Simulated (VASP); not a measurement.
# TbGa2O3 (P4/mmm) in VASP: a series of runs

Runs on TbGa2O3. Level: PBE. Tasks: relaxation of shape and atoms at fixed volume, single point.

Everything below comes from runs of VASP 6.6.1. Logs are shortened: lines on timing, memory, paths and dates and some standing lists are left out, and cuts for length are marked.

## 1. The cell of the first run

It takes space group P4/mmm (No. 123, tetragonal). The conventional cell has a = 3.234 Å, b = 3.234 Å, c = 8.468 Å, α = 90.00°, β = 90.00°, γ = 90.00°. Within 3.0 Å of Tb (site symmetry 4/mmm) lie 6 O at 2.29 to 2.35 Å. Within 3.1 Å of Ga (site symmetry 4mm) lie 5 O at 2.35 to 2.91 Å and 1 Ga at 2.65 Å. Within 3.1 Å of O (site symmetry 4mm) lie 1 Tb at 2.35 Å and 4 Ga at 2.35 Å. Within 3.0 Å of O (site symmetry 4/mmm) lie 4 Tb at 2.29 Å and 2 Ga at 2.91 Å.

## 2. Relaxation of shape and atoms at fixed volume, PBE (14.76 Å³/atom)

INCAR

```
SYSTEM = TbGa2O3
ALGO     = Normal         ! electronic algorithm
EDIFF    = 1E-7           ! SCF threshold, eV
EDIFFG   = -0.01          ! ionic threshold
ENCUT    = 600            ! plane-wave cutoff, eV
GGA      = PE             ! functional
GGA_COMPAT= .False.      
IBRION   = 2              ! ionic algorithm
ISIF     = 4              ! what is computed and relaxed
ISMEAR   = 0              ! smearing method
LASPH    = .True.         ! aspherical terms in the spheres
LCHARG   = .False.        ! write CHGCAR
LMAXMIX  = 6              ! l up to which the mixer works
LREAL    = .False.        ! projectors in reciprocal space
LWAVE    = .False.        ! write WAVECAR
NELM     = 200            ! most SCF steps
NELMIN   = 4            
NSW      = 50             ! ionic steps
PREC     = Accurate       ! precision mode
SIGMA    = 0.1            ! smearing width, eV
```

KPOINTS

```
k-points
0
Gamma
  10 10 4
  0 0 0
```

POSCAR

```
TbGa2O3
1.0
    3.2340457518      0.0000000000      0.0000000000
    0.0000000000      3.2340457518      0.0000000000
    0.0000000000      0.0000000000      8.4676033609
Tb Ga O
1 2 3
Direct
    0.5000000000      0.5000000000      0.5000000000
    0.0000000000      0.0000000000      0.1564565248
    0.0000000000      0.0000000000      0.8435434752
    0.5000000000      0.5000000000      0.2224962140
    0.5000000000      0.5000000000      0.7775037860
    0.0000000000      0.0000000000      0.5000000000
```

Potentials or basis: VASP PAW PBE potentials, release 64 (Tb_3, Ga_d, O), 4f in core.

The run is started by

```bash
$ cat potpaw_PBE.64/Tb_3/POTCAR potpaw_PBE.64/Ga_d/POTCAR potpaw_PBE.64/O/POTCAR > POTCAR
$ mpirun -np 1 vasp_std > vasp.out
```

OUTCAR:

```text
SYSTEM = TbGa2O3
   EDIFF = 1E-7
   EDIFFG = -0.01
   ENCUT = 600
   GGA = PE
   IBRION = 2
   ISIF = 4
   ISMEAR = 0
   LASPH = .True.
   LREAL = .False.
   NELM = 200
   NELMIN = 4
   NSW = 50
   PREC = Accurate

 ion  position               nearest neighbor table
   1  0.500  0.500  0.500-   6 2.29   6 2.29   6 2.29   6 2.29   4 2.35   5 2.35
   2  0.000  0.000  0.156-   4 2.35   4 2.35   4 2.35   4 2.35   3 2.65
   3  0.000  0.000  0.844-   5 2.35   5 2.35   5 2.35   5 2.35   2 2.65
   4  0.500  0.500  0.222-   1 2.35   2 2.35   2 2.35   2 2.35   2 2.35
   5  0.500  0.500  0.778-   1 2.35   3 2.35   3 2.35   3 2.35   3 2.35
   6  0.000  0.000  0.500-   1 2.29   1 2.29   1 2.29   1 2.29

  LATTYP: Found a simple tetragonal cell.
 ALAT       =     3.2340457518
 C/A-ratio  =     2.6182695023

  Lattice vectors:

 A1 = (   3.2340457518,   0.0000000000,   0.0000000000)
 A2 = (   0.0000000000,   3.2340457518,   0.0000000000)
 A3 = (   0.0000000000,   0.0000000000,   8.4676033609)

Analysis of symmetry for initial positions (statically):
=====================================================================
 Subroutine PRICEL returns:
 Original cell was already a primitive cell.

 Routine SETGRP: Setting up the symmetry group for a
 simple tetragonal supercell.

 Subroutine GETGRP returns: Found 16 space group operations
 (whereof 16 operations were pure point group operations)
 out of a pool of 16 trial point group operations.

The static configuration has the point symmetry D_4h.

Analysis of symmetry for dynamics (positions and initial velocities):
=====================================================================
 Subroutine PRICEL returns:
 Original cell was already a primitive cell.

 Routine SETGRP: Setting up the symmetry group for a
 simple tetragonal supercell.

 Subroutine GETGRP returns: Found 16 space group operations
 (whereof 16 operations were pure point group operations)
 out of a pool of 16 trial point group operations.

The dynamic configuration has the point symmetry D_4h.

 Subroutine INISYM returns: Found 16 space group operations
 (whereof 16 operations are pure point group operations),
 and found     1 'primitive' translations

----------------------------------------------------------------------------------------

                                     Primitive cell

  volume of cell :      88.5631

  direct lattice vectors                    reciprocal lattice vectors
     3.234045752  0.000000000  0.000000000     0.309210220  0.000000000  0.000000000
     0.000000000  3.234045752  0.000000000     0.000000000  0.309210220  0.000000000
     0.000000000  0.000000000  8.467603361     0.000000000  0.000000000  0.118097171

  length of vectors
     3.234045752  3.234045752  8.467603361     0.309210220  0.309210220  0.118097171

  position of ions in fractional coordinates (direct lattice)
     0.500000000  0.500000000  0.500000000
     0.000000000  0.000000000  0.156456525
     0.000000000  0.000000000  0.843543475
     0.500000000  0.500000000  0.222496214
     0.500000000  0.500000000  0.777503786
     0.000000000  0.000000000  0.500000000

  ion indices of the primitive-cell ions
   primitive index   ion index
                 1           1
                 2           2
                 3           3
                 4           4
                 5           5
                 6           6

----------------------------------------------------------------------------------------

 KPOINTS: k-points

Automatic generation of k-mesh.
 Grid dimensions read from file:
 generate k-points for:   10   10    4

 Generating k-lattice:

  Cartesian coordinates                     Fractional coordinates (reciprocal lattice)
     0.030921022  0.000000000  0.000000000     0.100000000  0.000000000  0.000000000
     0.000000000  0.030921022  0.000000000     0.000000000  0.100000000  0.000000000
     0.000000000  0.000000000  0.029524293     0.000000000  0.000000000  0.250000000

  Length of vectors
     0.030921022  0.030921022  0.029524293

  Shift w.r.t. Gamma in fractional coordinates (k-lattice)
     0.000000000  0.000000000  0.000000000

 Subroutine IBZKPT returns following result:
 ===========================================

 Found     63 irreducible k-points:

 Following reciprocal coordinates:
            Coordinates               Weight
  0.000000  0.000000  0.000000      1.000000
  0.100000  0.000000  0.000000      4.000000
  0.200000  0.000000  0.000000      4.000000
  0.300000  0.000000  0.000000      4.000000
  0.400000  0.000000  0.000000      4.000000
  0.500000  0.000000  0.000000      2.000000
[... 16 lines left out ...]
  0.100000  0.000000  0.250000      8.000000
  0.200000  0.000000  0.250000      8.000000
 [... further k-points ...]
   k-points           NKPTS =     63   k-points in BZ     NKDIM =     63   number of bands    NBANDS=     31
   number of dos      NEDOS =    301   number of ions     NIONS =      6
   total plane-waves  NPLWV =  54880
   dimension x,y,z NGX =    28 NGY =   28 NGZ =   70
   dimension x,y,z NGXF=    56 NGYF=   56 NGZF=  140
   ions per type =               1   2   3
   NGX,Y,Z   is equivalent  to a cutoff of  14.39, 14.39, 13.74 a.u.
   NGXF,Y,Z  is equivalent  to a cutoff of  28.79, 28.79, 27.49 a.u.
 SYSTEM =  TbGa2O3
   PREC   = accura    normal or accurate (medium, high low for compatibility)
   ISTART =      0    job   : 0-new  1-cont  2-samecut
   ICHARG =      2    charge: 1-file 2-atom 10-const
   ISPIN  =      1    spin polarized calculation?
   LNONCOLLINEAR =      F non collinear calculations
   LSORBIT =      F    spin-orbit coupling
   LASPH  =      T    aspherical Exc in radial PAW
   ENCUT  =  600.0 eV  44.10 Ry    6.64 a.u.   6.46  6.46 16.91*2*pi/ulx,y,z
   NELM   =    200;   NELMIN=  4; NELMDL= -5     # of ELM steps
   EDIFF  = 0.1E-06   stopping-criterion for ELM
   LREAL  =      F    real-space projection
   EDIFFG = -.1E-01   stopping-criterion for IOM
   NSW    =     50    number of steps for IOM
   IBRION =      2    ionic relax: 0-MD 1-quasi-New 2-CG
   NFREE  =      1    steps in history (QN), initial steepest desc. (CG)
   ISIF   =      4    stress and relaxation
   ISYM   =      2    0-nonsym 1-usesym 2-fastsym
   POTIM  = 0.5000    time-step for ionic-motion
   TEBEG  =    0.0;   TEEND  =   0.0 temperature during run
   PSTRESS=    0.0 pullay stress
   NELECT =      53.0000    total number of electrons
   NUPDOWN=      -1.0000    fix difference up-down
   EMIN   =  10.00;   EMAX   =-10.00  energy-range for DOS
   EFERMI =   0.00;   METHOD = LEGACY
   ISMEAR =     0;   SIGMA  =   0.10  broadening in eV -4-tet -1-fermi 0-gaus
   EFERMI_NEDOS =   21; number of points for ismear=-14 and -15
   IALGO  =     38    algorithm
   IMIX   =      4    mixing-type and parameters
     AMIX     =   0.40;   BMIX     =  1.00
     AMIX_MAG =   1.60;   BMIX_MAG =  1.00
  volume/ion in A,a.u.               =      14.76        99.61
  Fermi-wavevector in a.u.,A,eV,Ry     =   1.379587  2.607042 25.895439  1.903261
  Thomas-Fermi vector in A             =   2.504543
   LORBIT       =      0    0 simple, 1 ext, 2 COOP (PROOUT), +10 PAW based schemes
   GGA     = PE    functional components
   LHFCALC =     F    Hartree Fock is set to
   AEXX    =    0.0000 exact exchange contribution
   IVDW    =     0    specifies the selected vdW correction
   LEPSILON=     F    determine dielectric tensor
   LRPA    =     F    only Hartree local field effects (RPA)
 conjugate gradient relaxation of ions
 non-spin polarized calculation
 Gauss-broadening in eV      SIGMA  =   0.10
  energy-cutoff  :      600.00
  volume of cell :       88.56
 maximum number of plane-waves:      3001
 NGX is ok and might be reduce to    28

--------------------------------------- Ionic step        1  -------------------------------------------

 number of electron      52.9999990 magnetization

 Free energy of the ion-electron system (eV)
  ---------------------------------------------------
  ext. energy  EPLUGINS =         0.00000000
  ---------------------------------------------------
  free energy    TOTEN  =       -36.14094480 eV

  energy without entropy =      -36.13616771  energy(sigma->0) =      -36.13855625

------------------------ aborting loop because EDIFF is reached ----------------------------------------

  FORCE on cell =-STRESS in cart. coord.  units (eV):
  Direction    XX          YY          ZZ          XY          YZ          ZX
  --------------------------------------------------------------------------------------
  -------------------------------------------------------------------------------------
  Total       -1.5768350     -1.5768350     -1.3768463      0.0000000      0.0000000      0.0000000
  in kB      -28.5262065    -28.5262065    -24.9082508      0.0000000      0.0000000      0.0000000
  external PRESSURE =     -27.3202212 kB  Pullay stress =       0.0000000 kB
[... 145 lines left out ...]
  energy  without entropy=      -36.1393243488  energy(sigma->0) =      -36.14150111

--------------------------------------- Ionic step        5  -------------------------------------------

 number of electron      52.9999985 magnetization

 Free energy of the ion-electron system (eV)
  ---------------------------------------------------
  ext. energy  EPLUGINS =         0.00000000
  ---------------------------------------------------
  free energy    TOTEN  =       -36.14369662 eV

  energy without entropy =      -36.13938042  energy(sigma->0) =      -36.14153852

 E-fermi :   4.7824     XC(G=0): -10.7185

 val. band max:        4.7602326323   @ k =   0.3000   0.0000   0.5000
 cond. band min:       4.7974202031   @ k =   0.2000   0.2000   0.2500
 fundamental gap:      0.0371875708
 Fermi energy:         4.7824322833

 k-point     1 :       0.0000    0.0000    0.0000
  band No.  band energies     occupation
      1     -18.0665      2.00000
      2     -17.4917      2.00000
      3     -17.4917      2.00000
      4     -14.6142      2.00000
      5     -13.9522      2.00000
      6     -13.4896      2.00000
[... 805 lines left out ...]
     30       8.9239      0.00000
     31       9.2499      0.00000

 [... further k-points ...]

------------------------ aborting loop because EDIFF is reached ----------------------------------------

  FORCE on cell =-STRESS in cart. coord.  units (eV):
  Direction    XX          YY          ZZ          XY          YZ          ZX
  --------------------------------------------------------------------------------------
  -------------------------------------------------------------------------------------
  Total       -1.2439801     -1.2439801     -1.2888771      0.0000000      0.0000000     -0.0000000
  in kB      -22.5045944    -22.5045944    -23.3168169      0.0000000      0.0000000     -0.0000000
  external PRESSURE =     -22.7753353 kB  Pullay stress =       0.0000000 kB
[... 21 lines left out ...]
  FREE ENERGIE OF THE ION-ELECTRON SYSTEM (eV)
  ---------------------------------------------------
  free  energy   TOTEN  =       -36.1436966178 eV

  energy  without entropy=      -36.1393804233  energy(sigma->0) =      -36.14153852

 reached required accuracy - stopping structural energy minimisation
```

Run time: 10 min. Hardware: 1 thread of Intel Xeon Platinum 8488C (Sapphire Rapids), shared host; peak memory 0.37 GiB.

What came out:

```yaml
Free_energy: -36.1437 eV
Energy_gained_by_relaxing: 0.5 meV/atom
Ionic_steps: 5
Pressure_after_relaxing: -2.3 GPa
Largest_force_after_relaxing: 0.007 eV/Å
Band_gap_on_the_k_mesh: zero (an odd number of electrons rules out a gap without spin polarisation)
```

Forces in eV/Å, atoms in the order of the input:
```
Tb   0.000  0.000  0.000
Ga   0.000  0.000  0.007
Ga   0.000  0.000 -0.007
O    0.000  0.000  0.003
O    0.000  0.000 -0.003
O    0.000  0.000  0.000
```

Step by step:
| step | energy change (eV) | largest force (eV/Å) | pressure (GPa) | volume (Å³) |
| --- | --- | --- | --- | --- |
| 1 | 0.0000 | 0.1203 | -2.73 | 88.56 |
| 2 | -0.0014 | 0.0785 | -2.61 | 88.56 |
| 3 | -0.0026 | 0.0390 | -2.32 | 88.56 |
| 4 | -0.0027 | 0.0095 | -2.29 | 88.56 |
| 5 | -0.0028 | 0.0074 | -2.28 | 88.56 |

Final structure:
```
Tb Ga O
1.0
     3.22715    0.00000    0.00000
     0.00000    3.22715    0.00000
     0.00000    0.00000    8.50382
Tb Ga O
1 2 3
Direct
  0.50000 0.50000 0.50000
  0.00000 0.00000 0.15697
  0.00000 0.00000 0.84303
  0.50000 0.50000 0.22470
  0.50000 0.50000 0.77530
  0.00000 0.00000 0.50000
```

Caveat: spin-orbit coupling is left out, which moves the levels of the heavy elements; the 4f electrons are frozen in the core, so they carry no moment and show no levels; an odd number of electrons without spin polarisation forces a metal; a magnetic or distorted state may lie lower; the run has no spin polarisation.

## 3. Relaxation of shape and atoms at fixed volume, PBE (15.19 Å³/atom)

This run uses another cell than the first one, of 15.19 Å³/atom.

INCAR

```
ALGO = Normal ; EDIFF = 1E-7
EDIFFG = -0.01 ; ENCUT = 600
GGA = PE ; GGA_COMPAT = F
IBRION = 2 ; ISIF = 4
ISMEAR = 0 ; LASPH = T
LCHARG = F ; LMAXMIX = 6
LREAL = F ; LWAVE = F
NELM = 200 ; NELMIN = 4
NSW = 50 ; PREC = Accurate
SIGMA = 0.1
```

KPOINTS

```
k-points
0
Gamma
  10 10 4
```

POSCAR

```
TbGa2O3
1.0
    3.2558505892      0.0000000000      0.0000000000
    0.0000000000      3.2558505892      0.0000000000
    0.0000000000      0.0000000000      8.5979028266
Tb Ga O
1 2 3
Direct
    0.5000000000      0.5000000000      0.5000000000
    0.0000000000      0.0000000000      0.1573548684
    0.0000000000      0.0000000000      0.8426451316
    0.5000000000      0.5000000000      0.2254041427
    0.5000000000      0.5000000000      0.7745958573
    0.0000000000      0.0000000000      0.5000000000
```

Potentials or basis: VASP PAW PBE potentials, release 64 (Tb_3, Ga_d, O), 4f in core.

The run is started by

```bash
$ cat potpaw_PBE.64/Tb_3/POTCAR potpaw_PBE.64/Ga_d/POTCAR potpaw_PBE.64/O/POTCAR > POTCAR
$ mpirun -np 1 vasp_std > vasp.out
```

Wall time 13 min (1 thread of Intel Xeon Platinum 8488C (Sapphire Rapids), shared host); peak memory 0.38 GiB.

Results (log left out):

```yaml
Free_energy: -36.0915 eV
Energy_gained_by_relaxing: 0.4 meV/atom
Ionic_steps: 7
Pressure_after_relaxing: -4.6 GPa
Largest_force_after_relaxing: 0.006 eV/Å
Band_gap_on_the_k_mesh: zero (an odd number of electrons rules out a gap without spin polarisation)
```

Forces in eV/Å, atoms in the order of the input:
```
Tb   0.000  0.000  0.000
Ga   0.000  0.000  0.006
Ga   0.000  0.000 -0.006
O    0.000  0.000  0.000
O    0.000  0.000  0.000
O    0.000  0.000  0.000
```

Step by step:
```
step  energy change (eV)  largest force (eV/Å)  pressure (GPa)  volume (Å³)
   1              0.0000                0.0869           -5.00        91.14
   2             -0.0011                0.0717           -4.87        91.14
   3             -0.0022                0.0352           -4.60        91.14
   4             -0.0024                0.0179           -4.56        91.14
   5             -0.0024                0.0134           -4.58        91.14
   6             -0.0024                0.0131           -4.59        91.14
   7             -0.0024                0.0057           -4.58        91.14
```

Final structure:
```yaml
crystal:
  lattice:
    - [3.24841, 0.00000, 0.00000]
    - [0.00000, 3.24841, 0.00000]
    - [0.00000, 0.00000, 8.63733]
  atoms:
    - { symbol: Tb, position: [0.50000, 0.50000, 0.50000] }
    - { symbol: Ga, position: [0.00000, 0.00000, 0.15814] }
    - { symbol: Ga, position: [0.00000, 0.00000, 0.84186] }
    - { symbol: O, position: [0.50000, 0.50000, 0.22742] }
    - { symbol: O, position: [0.50000, 0.50000, 0.77258] }
    - { symbol: O, position: [0.00000, 0.00000, 0.50000] }
```

Levels at points of the mesh, in eV from the Fermi level:
```
           k point  band 24  band 25  band 26  band 27  band 28  band 29  band 30  band 31
(0.00, 0.00, 0.00)    -3.46    -3.33    -3.33    -1.51    -0.52     0.51     4.65     4.87
(0.50, 0.00, 0.00)    -2.90    -2.80    -2.20     0.95     1.46     3.13     3.17     3.75
(0.50, 0.50, 0.00)    -3.59    -3.59    -2.68    -1.21     1.89     1.89     2.12     3.16
(0.00, 0.00, 0.50)    -3.28    -3.28    -3.00    -2.02    -0.52     1.32     3.71     4.85
(0.50, 0.00, 0.50)    -2.91    -2.79    -1.93     1.24     1.61     2.97     3.64     4.42
(0.50, 0.50, 0.50)    -3.58    -3.35    -2.91    -1.90     1.59     1.59     2.89     3.51
```

Caveat: spin-orbit coupling is left out, which moves the levels of the heavy elements; the 4f electrons are frozen in the core, so they carry no moment and show no levels; an odd number of electrons without spin polarisation forces a metal; a magnetic or distorted state may lie lower; the run has no spin polarisation. With open d or f shells a metallic result of PBE can be an artefact of self-interaction; +U or a hybrid may open a gap.

(Continued in part 2 of 2.)

The gap in the log of VASP goes by the Fermi energy; the results here count the filled bands.